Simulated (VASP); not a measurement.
Si (a cell with a defect), 17 atoms in the cell. The cell holds a defect, 17 atoms: a = 7.679 Å, b = 7.679 Å, c = 7.679 Å, α = 60.00°, β = 60.00°, γ = 60.00°. 

```yaml
Program: VASP 6.6.1
Task: single point
Functional: PBE
Potentials_or_basis: VASP PAW PBE potentials, release 64 (Si)
Cutoff: 400 eV
k_mesh: 2 × 2 × 2
Occupations: gaussian, width 0.05 eV
Spin: no spin polarisation
Dipole_correction: no
Further_INCAR_settings: ALGO = Normal; EDIFF = 1e-06; NBANDS = 48
```

Potentials or basis: VASP PAW PBE potentials, release 64 (Si).

Command:

```bash
$ cat potpaw_PBE.64/Si/POTCAR > POTCAR
$ mpirun -np 1 vasp_std > vasp.out
```

Hardware: 1 thread of Intel Xeon 8481C, on a shared host.

Task: How long does it take, and how much memory?

Result: Wall time 71 s on 1 thread of Intel Xeon 8481C, with other jobs on the host, peak memory 0.34 GiB. Counts: scf iterations 14, k points 8.
